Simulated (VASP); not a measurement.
A run of VASP 6.6.1 is set up as follows.

Contents of INCAR:

```
SYSTEM = SiNi3
PREC = Accurate
ENCUT = 600
EDIFF = 1E-6
ISMEAR = 0
SIGMA = 0.1
LREAL = .False.
LASPH = .True.
NELM = 120
ALGO = Normal
ISIF = 2
LWAVE = .False.
LCHARG = .True.
GGA = PE
LELF = .True.
LVHAR = .True.
NBANDS = 25
GGA_COMPAT = .False.
```

Contents of KPOINTS:

```
regular mesh
0
Gamma
  6 6 6
  0 0 0
```

Contents of POSCAR:

```
SiNi3
1.0
    3.5050786971      0.0000000000      0.0000000000
    0.0000000000      3.5050786971      0.0000000000
    0.0000000000      0.0000000000      3.5050786971
Ni Si
3 1
Direct
    0.0000000000      0.5000000000      0.5000000000
    0.5000000000      0.0000000000      0.5000000000
    0.5000000000      0.5000000000      0.0000000000
    0.0000000000      0.0000000000      0.0000000000
```

Potentials or basis: VASP PAW PBE potentials, release 64 (Ni, Si).

Command:

```bash
$ cat potpaw_PBE.64/Ni/POTCAR potpaw_PBE.64/Si/POTCAR > POTCAR
$ mpirun -np 1 vasp_std > vasp.out
```

(1) Estimate the band gap on the k mesh.

(2) Estimate the pressure.

Answers

(1) zero (bands 17 and 18 overlap by 0.24 eV).

(2) 0.2 GPa.

Timing: the PBE single point behind this (4 atoms in its input) needed 29 s of wall time on one MPI rank of Intel Xeon (Emerald Rapids). The host was shared with other jobs.
